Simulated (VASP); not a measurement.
# HgF3 (Fm-3m) in VASP: single point with PBEsol

Aim: the single point of HgF3 with PBEsol.

All numbers are computed with VASP 6.6.1; they aren't measurements. Logs are shortened: lines on timing, memory, paths and dates and some standing lists are left out, and cuts for length are marked.

## (1) The cell of the first run

It takes space group Fm-3m (No. 225, cubic). Conventional cell: a = 5.726 Å, b = 5.726 Å, c = 5.726 Å, α = 90.00°, β = 90.00°, γ = 90.00°. Within 3.3 Å of Hg (site symmetry m-3m) lie 14 F at 2.48 to 2.86 Å. F (site symmetry -43m) has 4 Hg at 2.48 Å and 10 F at 2.48 to 2.86 Å within 3.3 Å. Within 3.3 Å of F (site symmetry m-3m) lie 8 F at 2.48 Å and 6 Hg at 2.86 Å.

## (2) Single point, PBEsol

INCAR reads:

```
PREC     = Accurate       # precision mode
ENCUT    = 600            # plane-wave cutoff, eV
EDIFF    = 1E-6           # SCF threshold, eV
ISMEAR   = -1             # smearing method
SIGMA    = 0.1            # smearing width, eV
LREAL    = F              # projectors in reciprocal space
LASPH    = T              # aspherical terms in the spheres
NELM     = 120            # most SCF steps
ALGO     = Normal         # electronic algorithm
ISIF     = 2              # what is computed and relaxed
LWAVE    = F              # write WAVECAR
LCHARG   = T              # write CHGCAR
GGA      = PS             # functional
LELF     = T              # ELF
LVHAR    = T            
NBANDS   = 24             # bands
GGA_COMPAT= F
```

KPOINTS reads:

```
regular mesh
0
Gamma
  7 7 7
```

POSCAR reads:

```
HgF3
1.0
    0.0000000000      2.8631710000      2.8631710000
    2.8631710000      0.0000000000      2.8631710000
    2.8631710000      2.8631710000      0.0000000000
Hg F
1 3
Direct
    0.0000000000      0.0000000000      0.0000000000
    0.2500000000      0.2500000000      0.2500000000
    0.7500000000      0.7500000000      0.7500000000
    0.5000000000      0.5000000000      0.5000000000
```

Potentials or basis: VASP PAW PBE potentials, release 64 (Hg, F).

Run with:

```sh
cat potpaw_PBE.64/Hg/POTCAR potpaw_PBE.64/F/POTCAR > POTCAR
mpirun -np 1 vasp_std > vasp.out
```

OUTCAR:

```text
PREC = Accurate
   ENCUT = 600
   EDIFF = 1E-6
   ISMEAR = -1
   LREAL = F
   LASPH = T
   NELM = 120
   ISIF = 2
   GGA = PS

 ion  position               nearest neighbor table
   1  0.000  0.000  0.000-   2 2.48   3 2.48   3 2.48   3 2.48   3 2.48   2 2.48   2 2.48   2 2.48
                             4 2.86   4 2.86   4 2.86   4 2.86   4 2.86   4 2.86
   2  0.250  0.250  0.250-   1 2.48   1 2.48   1 2.48   1 2.48
   3  0.750  0.750  0.750-   1 2.48   1 2.48   1 2.48   1 2.48
   4  0.500  0.500  0.500-   1 2.86   1 2.86   1 2.86   1 2.86   1 2.86   1 2.86

  LATTYP: Found a face centered cubic cell.
 ALAT       =     5.7263420000

  Lattice vectors:

 A1 = (   0.0000000000,   2.8631710000,   2.8631710000)
 A2 = (   2.8631710000,   0.0000000000,   2.8631710000)
 A3 = (   2.8631710000,   2.8631710000,   0.0000000000)

Analysis of symmetry for initial positions (statically):
=====================================================================
 Subroutine PRICEL returns:
 Original cell was already a primitive cell.

 Routine SETGRP: Setting up the symmetry group for a
 face centered cubic supercell.

 Subroutine GETGRP returns: Found 48 space group operations
 (whereof 48 operations were pure point group operations)
 out of a pool of 48 trial point group operations.

The static configuration has the point symmetry O_h .

Analysis of symmetry for dynamics (positions and initial velocities):
=====================================================================
 Subroutine PRICEL returns:
 Original cell was already a primitive cell.

 Routine SETGRP: Setting up the symmetry group for a
 face centered cubic supercell.

 Subroutine GETGRP returns: Found 48 space group operations
 (whereof 48 operations were pure point group operations)
 out of a pool of 48 trial point group operations.

The dynamic configuration has the point symmetry O_h .

 Subroutine INISYM returns: Found 48 space group operations
 (whereof 48 operations are pure point group operations),
 and found     1 'primitive' translations

----------------------------------------------------------------------------------------

                                     Primitive cell

  volume of cell :      46.9431

  direct lattice vectors                    reciprocal lattice vectors
     0.000000000  2.863171000  2.863171000    -0.174631554  0.174631554  0.174631554
     2.863171000  0.000000000  2.863171000     0.174631554 -0.174631554  0.174631554
     2.863171000  2.863171000  0.000000000     0.174631554  0.174631554 -0.174631554

  length of vectors
     4.049135260  4.049135260  4.049135260     0.302470723  0.302470723  0.302470723

  position of ions in fractional coordinates (direct lattice)
     0.000000000  0.000000000  0.000000000
     0.250000000  0.250000000  0.250000000
     0.750000000  0.750000000  0.750000000
     0.500000000  0.500000000  0.500000000

  ion indices of the primitive-cell ions
   primitive index   ion index
                 1           1
                 2           2
                 3           3
                 4           4

----------------------------------------------------------------------------------------

 KPOINTS: regular mesh

Automatic generation of k-mesh.
 Grid dimensions read from file:
 generate k-points for:    7    7    7

 Generating k-lattice:

  Cartesian coordinates                     Fractional coordinates (reciprocal lattice)
    -0.024947365  0.024947365  0.024947365     0.142857143  0.000000000  0.000000000
     0.024947365 -0.024947365  0.024947365     0.000000000  0.142857143  0.000000000
     0.024947365  0.024947365 -0.024947365     0.000000000  0.000000000  0.142857143

  Length of vectors
     0.043210103  0.043210103  0.043210103

  Shift w.r.t. Gamma in fractional coordinates (k-lattice)
     0.000000000  0.000000000  0.000000000

 Subroutine IBZKPT returns following result:
 ===========================================

 Found     20 irreducible k-points:

 Following reciprocal coordinates:
            Coordinates               Weight
  0.000000  0.000000  0.000000      1.000000
  0.142857  0.000000  0.000000      8.000000
  0.285714  0.000000  0.000000      8.000000
  0.428571  0.000000  0.000000      8.000000
  0.142857  0.142857  0.000000      6.000000
  0.285714  0.142857  0.000000     24.000000
[... 12 lines left out ...]
 -0.428571  0.428571  0.142857     24.000000
 -0.285714  0.428571  0.142857     24.000000
   k-points           NKPTS =     20   k-points in BZ     NKDIM =     20   number of bands    NBANDS=     24
   number of dos      NEDOS =    301   number of ions     NIONS =      4
   total plane-waves  NPLWV =  32768
   dimension x,y,z NGX =    32 NGY =   32 NGZ =   32
   dimension x,y,z NGXF=    64 NGYF=   64 NGZF=   64
   ions per type =               1   3
   NGX,Y,Z   is equivalent  to a cutoff of  13.14, 13.14, 13.14 a.u.
   NGXF,Y,Z  is equivalent  to a cutoff of  26.28, 26.28, 26.28 a.u.
 SYSTEM =  unknown system
   PREC   = accura    normal or accurate (medium, high low for compatibility)
   ISTART =      0    job   : 0-new  1-cont  2-samecut
   ICHARG =      2    charge: 1-file 2-atom 10-const
   ISPIN  =      1    spin polarized calculation?
   LNONCOLLINEAR =      F non collinear calculations
   LSORBIT =      F    spin-orbit coupling
   LASPH  =      T    aspherical Exc in radial PAW
   ENCUT  =  600.0 eV  44.10 Ry    6.64 a.u.   8.09  8.09  8.09*2*pi/ulx,y,z
   NELM   =    120;   NELMIN=  2; NELMDL= -5     # of ELM steps
   EDIFF  = 0.1E-05   stopping-criterion for ELM
   LREAL  =      F    real-space projection
   EDIFFG = 0.1E-04   stopping-criterion for IOM
   NSW    =      0    number of steps for IOM
   IBRION =     -1    ionic relax: 0-MD 1-quasi-New 2-CG
   NFREE  =      0    steps in history (QN), initial steepest desc. (CG)
   ISIF   =      2    stress and relaxation
   ISYM   =      2    0-nonsym 1-usesym 2-fastsym
   POTIM  = 0.5000    time-step for ionic-motion
   TEBEG  =    0.0;   TEEND  =   0.0 temperature during run
   PSTRESS=    0.0 pullay stress
   NELECT =      33.0000    total number of electrons
   NUPDOWN=      -1.0000    fix difference up-down
   EMIN   =  10.00;   EMAX   =-10.00  energy-range for DOS
   EFERMI =   0.00;   METHOD = LEGACY
   ISMEAR =    -1;   SIGMA  =   0.10  broadening in eV -4-tet -1-fermi 0-gaus
   EFERMI_NEDOS =   21; number of points for ismear=-14 and -15
   IALGO  =     38    algorithm
   IMIX   =      4    mixing-type and parameters
     AMIX     =   0.40;   BMIX     =  1.00
     AMIX_MAG =   1.60;   BMIX_MAG =  1.00
  volume/ion in A,a.u.               =      11.74        79.20
  Fermi-wavevector in a.u.,A,eV,Ry     =   1.455645  2.750771 28.829424  2.118903
  Thomas-Fermi vector in A             =   2.572656
   LORBIT       =      0    0 simple, 1 ext, 2 COOP (PROOUT), +10 PAW based schemes
   GGA     = PS    functional components
   LHFCALC =     F    Hartree Fock is set to
   AEXX    =    0.0000 exact exchange contribution
   IVDW    =     0    specifies the selected vdW correction
   LEPSILON=     F    determine dielectric tensor
   LRPA    =     F    only Hartree local field effects (RPA)
 non-spin polarized calculation
  energy-cutoff  :      600.00
  volume of cell :       46.94
 maximum number of plane-waves:      1584
   NGX = 17   NGY = 17   NGZ = 17

 number of electron      32.9999980 magnetization

 Free energy of the ion-electron system (eV)
  ---------------------------------------------------
  ext. energy  EPLUGINS =         0.00000000
  ---------------------------------------------------
  free energy    TOTEN  =        -9.65433619 eV

  energy without entropy =       -9.46109200  energy(sigma->0) =       -9.55771409

 E-fermi :  -0.8030     XC(G=0): -11.4129

 val. band max:       -0.8077119445   @ k =  -0.4286   0.1429   0.0000
 cond. band min:      -0.7935668219   @ k =   0.4286   0.2857   0.0000
 fundamental gap:      0.0141451225
 Fermi energy:        -0.8030082647

 k-point     1 :       0.0000    0.0000    0.0000
  band No.  band energies     occupation
      1     -22.0219      2.00000
      2     -20.9321      2.00000
      3     -20.0369      2.00000
      4      -5.8329      2.00000
      5      -5.8329      2.00000
      6      -5.8329      2.00000
[... 16 lines left out ...]
     23      17.3827      0.00000
     24      19.5192      0.00000

 k-point     2 :       0.1429    0.0000    0.0000
  band No.  band energies     occupation
      1     -21.9466      2.00000
      2     -20.9678      2.00000
      3     -20.0814      2.00000
      4      -5.7742      2.00000
      5      -5.7742      2.00000
      6      -5.6822      2.00000
[... 16 lines left out ...]
     23      17.6502      0.00000
     24      19.3452      0.00000

 k-point     3 :       0.2857    0.0000    0.0000
  band No.  band energies     occupation
      1     -21.7459      2.00000
      2     -21.0675      2.00000
      3     -20.1914      2.00000
      4      -5.6842      2.00000
      5      -5.6842      2.00000
      6      -5.1963      2.00000
[... 16 lines left out ...]
     23      18.2057      0.00000
     24      19.0446      0.00000

 k-point     4 :       0.4286    0.0000    0.0000
  band No.  band energies     occupation
      1     -21.4918      2.00000
      2     -21.2285      2.00000
      3     -20.2902      2.00000
      4      -5.6799      2.00000
      5      -5.6799      2.00000
      6      -4.7927      2.00000
[... 16 lines left out ...]
     23      18.6450      0.00000
     24      19.1552      0.00000

 k-point     5 :       0.1429    0.1429    0.0000
  band No.  band energies     occupation
      1     -21.9220      2.00000
      2     -20.9775      2.00000
      3     -20.0978      2.00000
      4      -5.7751      2.00000
      5      -5.7751      2.00000
      6      -5.5771      2.00000
[... 343 lines left out ...]
 k-point    18 :      -0.4286    0.2857    0.1429
  band No.  band energies     occupation
      1     -21.3925      2.00000
      2     -21.2185      2.00000
      3     -20.4023      2.00000
      4      -5.5414      2.00000
      5      -5.2596      2.00000
      6      -5.1505      2.00000
[... 16 lines left out ...]
     23      18.3364      0.00000
     24      18.8613      0.00000

 k-point    19 :      -0.4286    0.4286    0.1429
  band No.  band energies     occupation
      1     -21.3544      2.00000
      2     -21.1889      2.00000
      3     -20.4716      2.00000
      4      -5.5950      2.00000
      5      -5.0468      2.00000
      6      -4.9999      2.00000
[... 16 lines left out ...]
     23      17.4441      0.00000
     24      18.4158      0.00000

 k-point    20 :      -0.2857    0.4286    0.1429
  band No.  band energies     occupation
      1     -21.2657      2.00000
      2     -21.2631      2.00000
      3     -20.4860      2.00000
      4      -5.6997      2.00000
      5      -4.9695      2.00000
      6      -4.9185      2.00000
[... 16 lines left out ...]
     23      18.2788      0.00000
     24      18.3712      0.00000

------------------------ aborting loop because EDIFF is reached ----------------------------------------

  FORCE on cell =-STRESS in cart. coord.  units (eV):
  Direction    XX          YY          ZZ          XY          YZ          ZX
  --------------------------------------------------------------------------------------
  -------------------------------------------------------------------------------------
  Total       -1.3812814     -1.3812814     -1.3812814     -0.0000000      0.0000000      0.0000000
  in kB      -47.1433973    -47.1433973    -47.1433973     -0.0000000      0.0000000      0.0000000
  external PRESSURE =     -47.1433973 kB  Pullay stress =       0.0000000 kB

 VOLUME and BASIS-vectors are now :
 -----------------------------------------------------------------------------
  energy-cutoff  :      600.00
  volume of cell :       46.94
      direct lattice vectors                 reciprocal lattice vectors
     0.000000000  2.863171000  2.863171000    -0.174631554  0.174631554  0.174631554
     2.863171000  0.000000000  2.863171000     0.174631554 -0.174631554  0.174631554
     2.863171000  2.863171000  0.000000000     0.174631554  0.174631554 -0.174631554

 POSITION                                       TOTAL-FORCE (eV/Angst)
 -----------------------------------------------------------------------------------
      0.00000      0.00000      0.00000        -0.000000      0.000000     -0.000000
      1.43159      1.43159      1.43159         0.000000      0.000000      0.000000
      4.29476      4.29476      4.29476         0.000000     -0.000000     -0.000000
      2.86317      2.86317      2.86317        -0.000000      0.000000     -0.000000
 -----------------------------------------------------------------------------------
    total drift:                                0.000000     -0.000000      0.000000

  FREE ENERGIE OF THE ION-ELECTRON SYSTEM (eV)
  ---------------------------------------------------
  free  energy   TOTEN  =        -9.6543361898 eV

  energy  without entropy=       -9.4610919964  energy(sigma->0) =       -9.55771409
```

It took 24 s on 1 thread of Intel Xeon 8481C, shared host; peak memory 0.18 GiB.

What came out:

| Quantity | Value |
| --- | --- |
| Free energy | -9.6543 eV |
| Pressure | -4.7 GPa |
| Band gap on the k mesh | zero (an odd number of electrons rules out a gap without spin polarisation) |

Caveat: the cell stands under tension; the PAW data sets were made with another functional, which shifts forces and pressure a little; spin-orbit coupling is left out, which moves the levels of the heavy elements; an odd number of electrons without spin polarisation forces a metal; a magnetic or distorted state may lie lower.
